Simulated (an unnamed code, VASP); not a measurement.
## Two plane-wave programs on SiBr5

```
Si Br
1.0
     0.00000    5.51885    5.51885
     5.51885    0.00000    5.51885
     5.51885    5.51885    0.00000
Si Br
1 5
Direct
  0.25000 0.25000 0.25000
  0.75000 0.75000 0.75000
  0.13439 0.59683 0.13439
  0.13439 0.13439 0.13439
  0.59683 0.13439 0.13439
  0.13439 0.13439 0.59683
```

Alike in both runs: functional PBE; k mesh 6 × 6 × 6; occupations gaussian, width 0.1 eV; no spin polarisation.

The unnamed code relaxed the structure, and its values are those at the end. VASP's run is a single point on that final structure, the one shown.

```csv
,VASP,unnamed code
version,VASP 6.6.1,unnamed code
potentials or method,"VASP PAW PBE potentials, release 64 (Si, Br)","scalar-relativistic, plane waves, PAW"
plane-wave cutoff (eV),520,420
valence electrons in the cell,39,39
```

```csv
,VASP,unnamed code,unnamed code less VASP
pressure (GPa),0.0,0.0,0.00
```

The functional is the same, so the differences come from potentials, cutoffs and numerics.

How long it took:

- unnamed code: 65 s of wall time on 1 thread of an Intel Xeon at 2.5 GHz (Skylake/Cascade Lake), started by `dft run input.yaml --threads 1 --pin off --max-ram 2560MiB --backend cpu --events-out ev --progress --plain --runs-dir out`.

Each run was timed once on a host shared with other jobs, which can slow it. The unnamed code's time covers its whole relaxation, of 2 steps. The unnamed code was a development build. These times show the scale of the cost.
